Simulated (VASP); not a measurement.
Runs of VASP 6.6.1 on Re. The structure is that of space group P6/mmm (No. 191), or close to it. The cells are those of the table. This isn't the form of Re at room conditions, which is hcp.

```csv
task,cell,k mesh,cutoff (eV),gap on the mesh (eV),pressure (GPa)
single point,"a = 4.376, b = 4.376, c = 2.739 Å, angles 90.0, 90.0, 120.0°, 3 atoms",10 × 10 × 13,520,none,-13.2
single point,"a = 4.260, b = 4.260, c = 2.667 Å, angles 90.0, 90.0, 120.0°, 3 atoms",10 × 10 × 13,520,none,(a)
single point,"a = 4.139, b = 4.139, c = 2.591 Å, angles 90.0, 90.0, 120.0°, 3 atoms",10 × 10 × 13,520,none,68.4
single point,"a = 4.485, b = 4.485, c = 2.808 Å, angles 90.0, 90.0, 120.0°, 3 atoms",10 × 10 × 13,520,none,-33.9
single point,"a = 4.319, b = 4.319, c = 2.704 Å, angles 90.0, 90.0, 120.0°, 3 atoms",10 × 10 × 13,520,none,1.1
single point,"a = 4.200, b = 4.200, c = 2.630 Å, angles 90.0, 90.0, 120.0°, 3 atoms",10 × 10 × 13,520,none,41.0
single point,"a = 4.319, b = 4.319, c = 2.704 Å, angles 90.0, 90.0, 120.0°, 3 atoms",11 × 11 × 15,520,none,(b)
relaxation of cell and atoms,"relaxed from a = 4.365, b = 4.365, c = 2.676 Å, angles 90.0, 90.0, 120.0°, 3 atoms",8 × 8 × 12,600,none,0.0
```

Alike in all rows: level LDA; potentials or basis VASP PAW LDA potentials, release 64 (Re); no spin polarisation; smearing fermi-dirac 0.1 eV.

Task: Estimate the missing entries.

Result: (a) 18.9; (b) 1.0.

Caveats: spin-orbit coupling is left out, which moves the levels of the heavy elements; the cell stands under tension (at least some runs); the cell stands under pressure (at least some runs); the stress differs along the axes, from 65 to 70 GPa (at least some runs); the highest band is partly filled, so the run has too few bands (at least some runs).

A k mesh can miss the band edges, and the runs leave out spin-orbit coupling on Re.

A gap of «none» marks levels without a gap at the run's occupations.

Wall times with 3 atoms in the input: LDA single point (7 runs), 40 to 56 s each; LDA cell relaxation, 2.4 min. They ran on one MPI rank of Intel Xeon (Emerald Rapids) or Intel Xeon 8481C. Launch command: `mpirun -np 1 vasp_std > vasp.out`. This isn't a like-for-like benchmark. The hosts were shared, so the times are rough.
